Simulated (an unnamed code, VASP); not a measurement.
**Si8O15 in VASP and in the unnamed code**

```
Si O
1.0
     0.00000    5.04620    4.49460
     4.09700    0.00000    4.49460
     4.09700    5.04620    0.00000
Si O
8 15
Direct
  0.20064 0.04598 0.95102
  0.29320 0.45439 0.05144
  0.78527 0.95931 0.05062
  0.21430 0.05239 0.43597
  0.69829 0.55104 0.45206
  0.80155 0.95200 0.54993
  0.29990 0.44896 0.54964
  0.70109 0.54802 0.95074
  0.40435 0.50726 0.21545
  0.26901 0.15301 0.61462
  0.36647 0.71248 0.51674
  0.03295 0.38791 0.34743
  0.10184 0.98147 0.28154
  0.23476 0.34326 0.88753
  0.13117 0.78640 0.98388
  0.90646 0.01834 0.70940
  0.76398 0.65403 0.11628
  0.86428 0.21623 0.01718
  0.96532 0.61449 0.65321
  0.59477 0.48178 0.78850
  0.72979 0.84914 0.38772
  0.63528 0.28540 0.48280
  0.53558 0.88506 0.85155
```

Alike in both runs: functional PBE; dispersion D3(BJ); k mesh 2 × 2 × 2; occupations gaussian, width 0.02 eV; no spin polarisation.

The unnamed code relaxed the structure, and its values are those at the end. VASP's run is a single point on that final structure, the one shown.

```csv
,VASP,unnamed code
version,VASP 6.6.1,unnamed code
potentials or method,"VASP PAW PBE potentials, release 64 (Si, O)","scalar-relativistic, plane waves, PAW"
plane-wave cutoff (eV),520,420
valence electrons in the cell,122,122
```

|  | VASP | unnamed code | unnamed code less VASP |
| --- | --- | --- | --- |
| gap on the k mesh at the Fermi level (eV) | 3.12 | 3.13 | +0.009 |
| rms of the force components (eV/Å) | 0.014 | 0.008 | -0.0057 |

The k mesh is coarse, so the values compare programs but aren't converged.

How long it took:

- unnamed code: 17 s of wall time on 1 thread of an AMD EPYC 9R45 (Zen 5), started by `dft run input.yaml --threads 1 --pin off --max-ram 3072MiB --backend cpu --events-out ev --progress --plain --runs-dir out`.

Each time is that of a single run on a shared host, so it is rough. The unnamed code's time covers its whole relaxation, of 6 steps. The unnamed code was a development build. These times show the scale of the cost.
